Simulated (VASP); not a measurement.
A run of VASP 6.6.1:

File INCAR:

```
SYSTEM = B2N3O
PREC = Accurate
ENCUT = 520
EDIFF = 1E-6
ISMEAR = 0
SIGMA = 0.1
LREAL = .False.
LASPH = .True.
NELM = 80
ALGO = Normal
ISIF = 2
LWAVE = .False.
LCHARG = .False.
GGA = PE
NBANDS = 22
```

Contents of KPOINTS:

```
Automatic mesh
0
Gamma
  6 6 6
  0 0 0
```

The input POSCAR:

```
B2N3O
1.0
    2.1751765400      1.2558387600      3.5742176100
   -2.1751765400      1.2558387600      3.5742176100
    0.0000000000     -2.5116775200      3.5742176100
B N O
2 3 1
Direct
    0.1246800000      0.1246800000      0.1246800000
    0.8753200000      0.8753200000      0.8753200000
    0.0000000000      0.5000000000      0.5000000000
    0.5000000000      0.5000000000      0.0000000000
    0.5000000000      0.0000000000      0.5000000000
    0.5000000000      0.5000000000      0.5000000000
```

Potentials or basis: VASP PAW PBE potentials, release 64 (B, N, O).

Run with:

```bash
$ cat potpaw_PBE.64/B/POTCAR potpaw_PBE.64/N/POTCAR potpaw_PBE.64/O/POTCAR > POTCAR
$ mpirun -np 1 vasp_std > vasp.out
```

Hardware: 1 thread of Intel(R) Xeon(R) 6975P-C (Granite Rapids), on a shared host.

Task: How long does it take, and how much memory?

Result: It took 17 s on 1 thread of Intel(R) Xeon(R) 6975P-C (Granite Rapids), on a shared host, peak memory 0.18 GiB. Counts: scf iterations 14, k points 32.
